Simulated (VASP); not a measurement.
Ga2O3, 10 atoms in the cell. The structure is monoclinic, space group C2/m (No. 12). Conventional cell: a = 12.214 Å, b = 3.037 Å, c = 5.798 Å, α = 90.00°, β = 103.83°, γ = 90.00°. Within 2.6 Å of Ga (site symmetry m) lie 6 O at 1.94 to 2.07 Å. Ga (site symmetry m) has 4 O at 1.83 to 1.86 Å within 2.4 Å. O (site symmetry m) has 3 Ga at 1.83 to 1.94 Å within 2.4 Å. O (site symmetry m) has 4 Ga at 1.86 to 2.07 Å within 2.5 Å. O (site symmetry m) has 3 Ga at 1.83 to 1.94 Å within 2.4 Å. 

| Quantity | Value |
| --- | --- |
| Program | VASP 6.6.1 |
| Task | single point |
| Functional | PBE |
| Potentials or basis | VASP PAW PBE potentials, release 64 (Ga_d, O) |
| Cutoff | 520 eV |
| k mesh | 4 × 4 × 2 |
| Occupations | fermi-dirac, width 0.05 eV |
| Spin | no spin polarisation |
| Dipole correction | no |
| Further INCAR settings | ALGO = Normal; EDIFF = 1e-07; NBANDS = 55 |

Potentials or basis: VASP PAW PBE potentials, release 64 (Ga_d, O).

Run with:

```console
$ cat potpaw_PBE.64/Ga_d/POTCAR potpaw_PBE.64/O/POTCAR > POTCAR
$ mpirun -np 1 vasp_std > vasp.out
```

Hardware: 1 thread of Intel(R) Xeon(R) Platinum 8275CL CPU @ 3.00GHz (Skylake/Cascade Lake) (shared host).

Q: Estimate the wall time of this run.

A: Wall time 3.1 min on 1 thread of Intel(R) Xeon(R) Platinum 8275CL CPU @ 3.00GHz (Skylake/Cascade Lake), with other jobs on the host, peak memory 0.34 GiB. Counts: scf iterations 17, k points 14.
